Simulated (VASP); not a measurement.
Runs of VASP 6.6.1 on ZnBrF. The structure is that of space group P3m1 (No. 156), or close to it. The cells are those of the table. 

```tsv
level	potentials or basis	cell	smearing	gap on the mesh (eV)	largest force (eV/Å)
r2SCAN	VASP PAW PBE potentials, release 64 (Zn, F, Br)	a = 3.479, b = 3.479, c = 28.594 Å, angles 90.0, 90.0, 120.0°, 3 atoms	fermi-dirac 0.02 eV	2.92	0.03
LDA	VASP PAW LDA potentials, release 64 (Zn, F, Br)	a = 3.479, b = 3.479, c = 28.594 Å, angles 90.0, 90.0, 120.0°, 3 atoms	gaussian 0.01 eV	(b)	0.36
PBEsol	VASP PAW PBE potentials, release 64 (Zn, F, Br)	a = 3.458, b = 3.458, c = 28.594 Å, angles 90.0, 90.0, 120.0°, 3 atoms	fermi-dirac 0.02 eV	2.34	0.03
PBE	VASP PAW PBE potentials, release 64 (Zn, F, Br)	a = 3.527, b = 3.527, c = 28.594 Å, angles 90.0, 90.0, 120.0°, 3 atoms	fermi-dirac 0.02 eV	2.41	0.02
LDA	VASP PAW LDA potentials, release 64 (Zn, F, Br)	a = 3.407, b = 3.407, c = 28.594 Å, angles 90.0, 90.0, 120.0°, 3 atoms	fermi-dirac 0.02 eV	2.13	0.04
PBE	VASP PAW PBE potentials, release 64 (Zn, F, Br)	a = 3.479, b = 3.479, c = 28.594 Å, angles 90.0, 90.0, 120.0°, 3 atoms	fermi-dirac 0.02 eV	(c)	(a)
r2SCAN	VASP PAW PBE potentials, release 64 (Zn, F, Br)	a = 3.479, b = 3.479, c = 28.594 Å, angles 90.0, 90.0, 120.0°, 3 atoms	gaussian 0.01 eV	2.92	0.03
```

Alike in all rows: task single point; no spin polarisation; k mesh 12 × 12 × 1; cutoff (eV) 520.

Fill in the values left out.

(a) 0.28; (b) 2.19; (c) 2.37.

Caveats: the PAW data sets were made with another functional, which shifts forces and pressure a little (some runs).

A k mesh can miss the band edges, and the runs leave out spin-orbit coupling on Br.

Wall-clock times with 3 atoms in the input: LDA single point (2 runs), 1.7 to 1.8 min each; PBEsol single point, 1.8 min; PBE single point (2 runs), 1.7 to 2 min each; r2SCAN single point (2 runs), 6.1 to 6.2 min each. They ran on one MPI rank of AMD EPYC 9R45 (Zen 5). Launch command: `mpirun -np 1 vasp_std > vasp.out`. The times give a sense of scale, and aren't a controlled comparison. The hosts were shared with other jobs.
